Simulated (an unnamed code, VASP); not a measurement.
# AgBr in VASP and in the unnamed code

```
CELL_PARAMETERS angstrom
0.00000 2.88605 2.85719
2.88605 0.00000 2.85719
2.88605 2.88605 0.00000
ATOMIC_POSITIONS crystal
Ag 0.50000 0.50000 0.50000
Br 0.00000 0.00000 0.00000
```

Change from the starting cell: zz strain of -1 %.

Alike in both runs: task single point; functional LDA; k mesh 7 × 7 × 7; occupations fermi-dirac, width 0.03 eV; no spin polarisation.

|  | VASP | unnamed code |
| --- | --- | --- |
| version | VASP 6.6.1 | unnamed code |
| potentials or method | VASP PAW LDA potentials, release 64 (Ag, Br), cutoff 500 eV | all-electron LAPW, scalar-relativistic |

```csv
,VASP,unnamed code,unnamed code less VASP
pressure (GPa),-4.4,-4.4,-0.07
"traceless stress, the component that is largest in VASP (GPa)",0.12,0.11,-0.005
```

LDA's correlation is that of Perdew and Zunger in VASP and of Perdew and Wang (1992) in the unnamed code. The unnamed code ran all-electron here, and VASP with PAW potentials.

Run times:

|  | VASP | unnamed code |
| --- | --- | --- |
| wall time | not given | 11 s |
| run on | 1 core | 1 thread |
| processor | Intel Xeon 8259CL | Arm Neoverse V2 |
| launch command | `mpirun -np 1 vasp_std > vasp.out` | `dft run input.yaml --threads 1 --pin off --max-ram 3072MiB --backend cpu --events-out ev --progress --plain --runs-dir out` |

Each run was timed once on a shared host, so it is rough. A run may also have computed things that aren't shown. The unnamed code was a development build. These times show the scale of the cost.
